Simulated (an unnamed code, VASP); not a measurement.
**Pd: VASP beside the unnamed code**

```
Pd
1.0
     0.00000    2.67843    2.67843
     2.67843    0.00000    2.67843
     2.67843    2.67843    0.00000
Pd
2
Direct
  0.87500 0.87500 0.87500
  0.12500 0.12500 0.12500
```

Alike in both runs: task relaxation of cell and atoms; functional PBE; k mesh 12 × 12 × 12; occupations fermi-dirac, width 0.08 eV; no spin polarisation.

|  | VASP | unnamed code |
| --- | --- | --- |
| version | VASP 6.6.1 | unnamed code |
| potentials or method | VASP PAW PBE potentials, release 64 (Pd) | PAW with the unnamed code's default frozen-core files, scalar-relativistic |
| plane-wave cutoff (eV) | 600 | 420 |
| valence electrons in the cell | 20 | 36 |

VASP gave:

| Item | Value |
| --- | --- |
| relaxed volume (Å³/atom) | 24.42 |
| relaxed cell length with the largest relative difference (Å) | 4.103 |

Q: Which values does the unnamed code return?

A: Relaxed volume (Å³/atom): 24.53; relaxed cell length with the largest relative difference (Å): 4.109.

VASP's potentials hold 20 valence electrons a cell and the unnamed code's 36, so a difference there can come from the potentials and not from the codes.

Noted on VASP's run: the volume moved by over 15 %.

Cost of the runs:

- unnamed code: 17 s of wall time on 1 thread of an Intel Xeon Platinum 8488C (Sapphire Rapids), started by `dft run input.yaml --threads 1 --pin off --max-ram 2048MiB --backend cpu --events-out ev --progress --plain --runs-dir out`.

Each time is that of a single run on a shared host, so it is rough. The unnamed code's time covers its whole relaxation, of 9 steps. The unnamed code was a development build. These times show the scale of the cost.
